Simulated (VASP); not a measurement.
## WS2: single point with LDA

The system is WS2, a slab with vacuum.

```
W S
1.0
     3.21126    0.00000    0.00000
    -1.60562    2.78103    0.00000
     0.00000    0.00000   23.87731
W S
2 4
Cartesian
  0.0000 1.8540 15.2175
  1.6056 0.9270 8.6598
  0.0000 1.8540 7.0873
  1.6056 0.9270 13.6444
  0.0000 1.8540 10.2329
  1.6056 0.9270 16.7900
```

```json
{"Program": "VASP 6.6.1", "Task": "single point", "Functional": "LDA", "Potentials or basis": "VASP PAW LDA potentials, release 64 (W_sv, S)", "Cutoff": "500 eV", "k mesh": "8 × 8 × 1", "Occupations": "fermi-dirac, width 0.1 eV", "Spin": "no spin polarisation", "Dipole correction": "no", "Further INCAR settings": "ALGO = Normal; EDIFF = 1e-06; NBANDS = 35"}
```

```json
{"Largest force": "0.788 eV/Å", "Band gap on the k mesh": "1.65 eV (least direct gap 2.13 eV)"}
```

Forces on the atoms (eV/Å):
```
W    0.000  0.000  0.000
W    0.000  0.000  0.000
S    0.000  0.000  0.788
S    0.000  0.000  0.702
S    0.000  0.000 -0.702
S    0.000  0.000 -0.788
```

Levels at points of the mesh, in eV from the valence-band top:
| k point | band 22 | band 23 | band 24 | band 25 | band 26 | band 27 | band 28 | band 29 | band 30 | band 31 |
| --- | --- | --- | --- | --- | --- | --- | --- | --- | --- | --- |
| (0.00, 0.00, 0.00) | -1.92 | -1.91 | -1.91 | -0.47 | 0.00 | 2.50 | 2.50 | 2.50 | 2.50 | 2.65 |
| (0.50, 0.00, 0.00) | -2.33 | -1.58 | -1.53 | -1.20 | -1.16 | 2.39 | 2.40 | 2.81 | 2.89 | 3.48 |

It took 2.4 min on 1 thread of Intel Xeon 8481C (shared host), peak memory 0.27 GiB.

Caveat: there is no dipole correction, which matters where the two faces differ; spin-orbit coupling is left out, which moves the levels of the heavy elements.
